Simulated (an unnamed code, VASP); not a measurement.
# Two plane-wave programs on PbO

File INCAR:

```
  ALGO = Normal
  EDIFF = 1E-6
  ENCUT = 600
  GGA = PE
  GGA_COMPAT = False
  ISIF = 2
  ISMEAR = 0
  IVDW = 12
  LASPH = True
  LCHARG = True
  LELF = True
  LREAL = False
  LVHAR = True
  LWAVE = False
  NBANDS = 28
  NELM = 120
  PREC = Accurate
  SIGMA = 0.02
```

KPOINTS

```
k-points
0
Gamma
  8 8 6
```

The input POSCAR:

```
PbO
1.0
    4.0339495144      0.0000000000      0.0000000000
    0.0000000000      4.0339495144      0.0000000000
    0.0000000000      0.0000000000      4.9949910432
Pb O
2 2
Direct
    0.0000000000      0.5000000000      0.2377044693
    0.5000000000      0.0000000000      0.7622955307
    0.0000000000      0.0000000000      0.0000000000
    0.5000000000      0.5000000000      0.0000000000
```

Input for the unnamed code:

```yaml
crystal:
  lattice:
    - [4.0339495144, 0.0, 0.0]
    - [0.0, 4.0339495144, 0.0]
    - [0.0, 0.0, 4.9949910432]
  atoms:
    - { symbol: Pb, position: [0.0, 0.5, 0.2377044693] }
    - { symbol: Pb, position: [0.5, 0.0, 0.7622955307] }
    - { symbol: O, position: [0.0, 0.0, 0.0] }
    - { symbol: O, position: [0.5, 0.5, 0.0] }
basis:
  ecutwfc: 420
kpoints:
  mp_grid: { grid: [8, 8, 6] }
hamiltonian:
  xc: pbe
  dispersion: d3bj
scf:
  occupations: { method: gaussian, width: 0.02 }
output:
  forces: true
  stress: true
  eigenvalues: true
```

Alike in both runs: task single point; functional PBE; dispersion D3(BJ); k mesh 8 × 8 × 6; occupations gaussian, width 0.02 eV; no spin polarisation.

|  | VASP | unnamed code |
| --- | --- | --- |
| version | VASP 6.6.1 | unnamed code |
| potentials or method | VASP PAW PBE potentials, release 64 (Pb_d, O) | scalar-relativistic, plane waves, PAW |
| plane-wave cutoff (eV) | 600 | 420 |
| valence electrons in the cell | 40 | 40 |

VASP gave:

```
gap on the k mesh at the Fermi level (eV) : 1.27
least direct gap on the mesh (eV)         : 2.19
pressure (GPa)                            : 0.0
rms of the force components (eV/Å)        : 0.015
```

Problem. What did the unnamed code give for the same quantities?

Solution. gap on the k mesh at the Fermi level (eV): 1.27; least direct gap on the mesh (eV): 2.18; pressure (GPa): 0.0; rms of the force components (eV/Å): 0.000.

Atom by atom the forces differ by 0.015 eV/Å (rms over components).

Spin-orbit coupling is off throughout.

How long it took:

- unnamed code: 3 s of wall time on 1 thread of an Intel Xeon 6975P-C (Granite Rapids), started by `dft run input.yaml --threads 1 --pin off --max-ram 2560MiB --backend cpu --events-out ev --progress --plain --runs-dir out`.

Each time is that of a single run on a shared host, so it is rough. A run may also have computed things that aren't shown. The unnamed code was a development build. These times show the scale of the cost.
